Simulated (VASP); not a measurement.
Runs of VASP 6.6.1 on Se. The structure is that of space group P3_221 (No. 154), or close to it. The cells are those of the table. 

```csv
task,cell,cutoff (eV),gap on the mesh (eV),pressure (GPa),largest force (eV/Å)
single point,"a = 4.384, b = 4.384, c = 4.982 Å, angles 90.0, 90.0, 120.0°, 3 atoms",520,(c),0.4,0.74
single point,"a = 4.341, b = 4.341, c = 4.933 Å, angles 90.0, 90.0, 120.0°, 3 atoms",520,1.02,2.3,1.10
single point,"a = 4.326, b = 4.326, c = 4.916 Å, angles 90.0, 90.0, 120.0°, 3 atoms",520,1.03,3.0,1.23
electric field gradients,"a = 4.296, b = 4.296, c = 4.883 Å, angles 90.0, 90.0, 120.0°, 3 atoms",520,(a),4.5,1.50
single point,"a = 4.370, b = 4.370, c = 4.966 Å, angles 90.0, 90.0, 120.0°, 3 atoms",520,1.00,(b),0.86
electric field gradients,"a = 4.486, b = 4.486, c = 4.949 Å, angles 90.0, 90.0, 120.0°, 3 atoms",400,1.13,-1.1,0.35
electric field gradients,"a = 4.266, b = 4.266, c = 4.848 Å, angles 90.0, 90.0, 120.0°, 3 atoms",520,1.08,6.2,1.80
single point,"a = 4.441, b = 4.441, c = 5.047 Å, angles 90.0, 90.0, 120.0°, 3 atoms",520,0.96,-1.7,0.31
single point,"a = 4.412, b = 4.412, c = 5.015 Å, angles 90.0, 90.0, 120.0°, 3 atoms",520,0.98,-0.7,0.52
single point,"a = 4.266, b = 4.266, c = 4.848 Å, angles 90.0, 90.0, 120.0°, 3 atoms",520,1.08,6.2,1.80
```

Alike in all rows: level LDA; potentials or basis VASP PAW LDA potentials, release 64 (Se); no spin polarisation; k mesh 8 × 8 × 6; smearing fermi-dirac 0.03 eV.

Task: Fill in the values left out.

Result: (a) 1.05; (b) 1.0; (c) 0.99.

Caveats: forces of over 1 eV/Å act on the atoms, so gaps and moduli don't describe the material at rest (at least some runs); the stress differs along the axes, from 4 to 10 GPa (at least some runs); the cell stands under pressure (at least some runs).

A k mesh can miss the band edges, and the runs leave out spin-orbit coupling on Se.

Cost: 10 timed runs behind this (inputs of 3 atoms) took 35 to 95 s of wall time each (median 58 s), on one MPI rank of Intel Xeon 8481C or virtual AMD Turin. Launch command: `mpirun -np 1 vasp_std > vasp.out`. The hosts were shared, so the times are rough.
